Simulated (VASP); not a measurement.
# Si (Fd-3m) in VASP: relaxation of cell and atoms with r2SCAN

Aim: the relaxation of cell and atoms of Si with r2SCAN.

All numbers are computed with VASP 6.6.1; they aren't measurements. Logs are shortened: lines on timing, memory, paths and dates and some standing lists are left out, and cuts for length are marked.

## Step 1: The cell of the first run

It takes space group Fd-3m (No. 227, cubic). The conventional cell has a = 5.430 Å, b = 5.430 Å, c = 5.430 Å, α = 90.00°, β = 90.00°, γ = 90.00°. Within 3.1 Å of Si (site symmetry -43m) lie 4 Si at 2.35 Å.

## Step 2: Relaxation of cell and atoms, r2SCAN

The input, POSCAR:

```
Si
1.0
    0.0000000000      2.7150000000      2.7150000000
    2.7150000000      0.0000000000      2.7150000000
    2.7150000000      2.7150000000      0.0000000000
Si
2
Direct
    0.0000000000      0.0000000000      0.0000000000
    0.2500000000      0.2500000000      0.2500000000
```

The input, INCAR.step1:

```
PREC     = Accurate       # precision mode
ENCUT    = 550            # plane-wave cutoff, eV
ISMEAR   = 0              # smearing method
SIGMA    = 0.01           # smearing width, eV
LREAL    = False          # projectors in reciprocal space
LASPH    = True           # aspherical terms in the spheres
NELM     = 120            # most SCF steps
GGA      = PE             # functional
ALGO     = Normal         # electronic algorithm
EDIFF    = 1E-5           # SCF threshold, eV
LWAVE    = True           # write WAVECAR
LCHARG   = False          # write CHGCAR
GGA_COMPAT= False        
IBRION   = 2              # ionic algorithm
ISIF     = 3              # what is computed and relaxed
EDIFFG   = -0.005         # ionic threshold
NELMIN   = 4            
NSW      = 100            # ionic steps
```

The input, INCAR.step2:

```
PREC     = Accurate       # precision mode
ENCUT    = 550            # plane-wave cutoff, eV
EDIFF    = 1E-7           # SCF threshold, eV
ISMEAR   = 0              # smearing method
SIGMA    = 0.01           # smearing width, eV
LREAL    = False          # projectors in reciprocal space
LASPH    = True           # aspherical terms in the spheres
NELM     = 120            # most SCF steps
ALGO     = Normal         # electronic algorithm
ISIF     = 3              # what is computed and relaxed
LWAVE    = False          # write WAVECAR
LCHARG   = False          # write CHGCAR
METAGGA  = R2SCAN         # meta-GGA
LMIXTAU  = True         
IBRION   = 2              # ionic algorithm
NSW      = 80             # ionic steps
EDIFFG   = -5E-4          # ionic threshold
ISTART   = 1            
GGA_COMPAT= False        
NELMIN   = 4
```

The input, KPOINTS:

```
Automatic mesh
0
Gamma
  8 8 8
```

Potentials or basis: VASP PAW PBE potentials, release 64 (Si).

Command:

```
cat potpaw_PBE.64/Si/POTCAR > POTCAR
cp INCAR.step1 INCAR
mpirun -np 1 vasp_std > vasp.out
cp INCAR.step2 INCAR
mpirun -np 1 vasp_std > vasp.out
```

OUTCAR:

```text
PREC = Accurate
   ENCUT = 550
   EDIFF = 1E-7
   ISMEAR = 0
   LREAL = False
   LASPH = True
   NELM = 120
   ISIF = 3
   METAGGA = R2SCAN
   IBRION = 2
   NSW = 80
   EDIFFG = -5E-4
   ISTART = 1
   NELMIN = 4

 ion  position               nearest neighbor table
   1  0.000  0.000  0.000-   2 2.35   2 2.35   2 2.35   2 2.35
   2  0.250  0.250  0.250-   1 2.35   1 2.35   1 2.35   1 2.35

  LATTYP: Found a face centered cubic cell.
 ALAT       =     5.4300000000

  Lattice vectors:

 A1 = (   0.0000000000,   2.7150000000,   2.7150000000)
 A2 = (   2.7150000000,   0.0000000000,   2.7150000000)
 A3 = (   2.7150000000,   2.7150000000,   0.0000000000)

Analysis of symmetry for initial positions (statically):
=====================================================================
 Subroutine PRICEL returns:
 Original cell was already a primitive cell.

 Routine SETGRP: Setting up the symmetry group for a
 face centered cubic supercell.

 Subroutine GETGRP returns: Found 48 space group operations
 (whereof 24 operations were pure point group operations)
 out of a pool of 48 trial point group operations.

The static configuration has the point symmetry T_d .
 The point group associated with its full space group is O_h .

Analysis of symmetry for dynamics (positions and initial velocities):
=====================================================================
 Subroutine PRICEL returns:
 Original cell was already a primitive cell.

 Routine SETGRP: Setting up the symmetry group for a
 face centered cubic supercell.

 Subroutine GETGRP returns: Found 48 space group operations
 (whereof 24 operations were pure point group operations)
 out of a pool of 48 trial point group operations.

The dynamic configuration has the point symmetry T_d .
 The point group associated with its full space group is O_h .

 Subroutine INISYM returns: Found 48 space group operations
 (whereof 24 operations are pure point group operations),
 and found     1 'primitive' translations

----------------------------------------------------------------------------------------

                                     Primitive cell

  volume of cell :      40.0258

  direct lattice vectors                    reciprocal lattice vectors
     0.000000000  2.715000000  2.715000000    -0.184162063  0.184162063  0.184162063
[... 101 lines left out ...]
   ISMEAR =     0;   SIGMA  =   0.01  broadening in eV -4-tet -1-fermi 0-gaus
   EFERMI_NEDOS =   21; number of points for ismear=-14 and -15
   IALGO  =     38    algorithm
   IMIX   =      4    mixing-type and parameters
     AMIX     =   0.40;   BMIX     =  1.00
     AMIX_MAG =   1.60;   BMIX_MAG =  1.00
  volume/ion in A,a.u.               =      20.01       135.05
  Fermi-wavevector in a.u.,A,eV,Ry     =   0.957176  1.808800 12.465458  0.916185
  Thomas-Fermi vector in A             =   2.086170
   LORBIT       =      0    0 simple, 1 ext, 2 COOP (PROOUT), +10 PAW based schemes
   METAGGA = R2SCAN    functional components
   LHFCALC =     F    Hartree Fock is set to
   AEXX    =    0.0000 exact exchange contribution
   IVDW    =     0    specifies the selected vdW correction
   LEPSILON=     F    determine dielectric tensor
   LRPA    =     F    only Hartree local field effects (RPA)
 conjugate gradient relaxation of ions
 non-spin polarized calculation
 Gauss-broadening in eV      SIGMA  =   0.01
  energy-cutoff  :      550.00
  volume of cell :       40.03
 maximum number of plane-waves:      1211
 NGX is ok and might be reduce to    30

--------------------------------------- Ionic step        1  -------------------------------------------

 number of electron       8.0000000 magnetization

 Free energy of the ion-electron system (eV)
  ---------------------------------------------------
  ext. energy  EPLUGINS =         0.00000000
  ---------------------------------------------------
  free energy    TOTEN  =       -17.54666016 eV

  energy without entropy =      -17.54666016  energy(sigma->0) =      -17.54666016

------------------------ aborting loop because EDIFF is reached ----------------------------------------

  FORCE on cell =-STRESS in cart. coord.  units (eV):
  Direction    XX          YY          ZZ          XY          YZ          ZX
  --------------------------------------------------------------------------------------
  -------------------------------------------------------------------------------------
  Total        0.1352161      0.1352161      0.1352161     -0.0000000      0.0000000     -0.0000000
  in kB        5.4125198      5.4125198      5.4125198     -0.0000000      0.0000000     -0.0000000
  external PRESSURE =       5.4125198 kB  Pullay stress =       0.0000000 kB
[... 131 lines left out ...]
--------------------------------------- Ionic step        5  -------------------------------------------

 number of electron       8.0000001 magnetization

 Free energy of the ion-electron system (eV)
  ---------------------------------------------------
  ext. energy  EPLUGINS =         0.00000000
  ---------------------------------------------------
  free energy    TOTEN  =       -17.54702482 eV

  energy without entropy =      -17.54702482  energy(sigma->0) =      -17.54702482

 E-fermi :   5.7372     XC(G=0):  -9.8344

 val. band max:        5.6874701656   @ k =   0.0000   0.0000   0.0000
 cond. band min:       6.5093915533   @ k =   0.3750   0.3750   0.0000
 fundamental gap:      0.8219213877
 Fermi energy:         5.7372401278

 k-point     1 :       0.0000    0.0000    0.0000
  band No.  band energies     occupation
      1      -6.8028      2.00000
      2       5.6875      2.00000
      3       5.6875      2.00000
      4       5.6875      2.00000
      5       8.4433      0.00000
      6       8.4433      0.00000
      7       8.4433      0.00000
      8       9.6144      0.00000
[... 243 lines left out ...]
 k-point    24 :      -0.3750    0.2500    0.1250
  band No.  band energies     occupation
      1      -3.7968      2.00000
      2      -1.3675      2.00000
      3       2.1134      2.00000
      4       3.4288      2.00000
      5       9.0699      0.00000
      6       9.0980      0.00000
      7      12.0131      0.00000
      8      13.2841      0.00000

 [... further k-points ...]

------------------------ aborting loop because EDIFF is reached ----------------------------------------

  FORCE on cell =-STRESS in cart. coord.  units (eV):
  Direction    XX          YY          ZZ          XY          YZ          ZX
  --------------------------------------------------------------------------------------
  -------------------------------------------------------------------------------------
  Total        0.0008811      0.0008811      0.0008811      0.0000000      0.0000000      0.0000000
  in kB        0.0350784      0.0350784      0.0350784      0.0000000      0.0000000      0.0000000
  external PRESSURE =       0.0350784 kB  Pullay stress =       0.0000000 kB
[... 17 lines left out ...]
  FREE ENERGIE OF THE ION-ELECTRON SYSTEM (eV)
  ---------------------------------------------------
  free  energy   TOTEN  =       -17.5470248163 eV

  energy  without entropy=      -17.5470248163  energy(sigma->0) =      -17.54702482

 reached required accuracy - stopping structural energy minimisation
```

OSZICAR.step1:

```text
N       E                     dE             d eps       ncg     rms          rms(c)
DAV:   1     0.791993427364E+01    0.79199E+01   -0.34445E+03   464   0.815E+02
DAV:   2    -0.107252490709E+02   -0.18645E+02   -0.18281E+02   688   0.853E+01
DAV:   3    -0.110207932941E+02   -0.29554E+00   -0.29554E+00   592   0.127E+01
DAV:   4    -0.110219282356E+02   -0.11349E-02   -0.11349E-02   752   0.921E-01
[... 14 lines left out ...]
       N       E                     dE             d eps       ncg     rms          rms(c)
DAV:   1    -0.108472203481E+02   -0.35393E-02   -0.46152E-02   552   0.123E+00    0.193E-01
DAV:   2    -0.108464468212E+02    0.77353E-03   -0.64828E-04   576   0.178E-01    0.116E-01
DAV:   3    -0.108460488582E+02    0.39796E-03   -0.84839E-04   544   0.149E-01    0.418E-02
DAV:   4    -0.108460498941E+02   -0.10359E-05   -0.80625E-06   392   0.266E-02
   3 F= -.10846050E+02 E0= -.10846050E+02  d E =-.522609E-02
```

Run time: 2.2 min. Hardware: 1 thread of Intel Xeon 8481C, shared host; peak memory 0.17 GiB.

Results:

- Free energy: -17.5470 eV
- Relaxed volume: 20.12 Å³/atom
- Relaxed cell: a = 3.847 Å, b = 3.847 Å, c = 3.847 Å, α = 60.00°, β = 60.00°, γ = 60.00°
- Space group after relaxing (to 0.1 Å): Fd-3m (No. 227)
- Energy gained by relaxing: 0.2 meV/atom
- Ionic steps: 5
- Pressure after relaxing: 0.0 GPa
- Band gap on the k mesh: 0.82 eV (least direct gap 2.76 eV)

The path:
| step | energy change (eV) | largest force (eV/Å) | pressure (GPa) | volume (Å³) |
| --- | --- | --- | --- | --- |
| 1 | 0.0000 | 0.0000 | 0.54 | 40.03 |
| 2 | -0.0001 | 0.0000 | -0.41 | 40.42 |
| 3 | -0.0004 | 0.0000 | 0.01 | 40.24 |
| 4 | -0.0004 | 0.0000 | -0.01 | 40.25 |
| 5 | -0.0004 | 0.0000 | 0.00 | 40.24 |

Final structure:
```
CELL_PARAMETERS angstrom
0.00000 2.71993 2.71993
2.71993 0.00000 2.71993
2.71993 2.71993 0.00000
ATOMIC_POSITIONS crystal
Si 0.00000 0.00000 0.00000
Si 0.25000 0.25000 0.25000
```

Caveat: the PAW data sets were made with another functional, which shifts forces and pressure a little. A k mesh can miss the band edges.
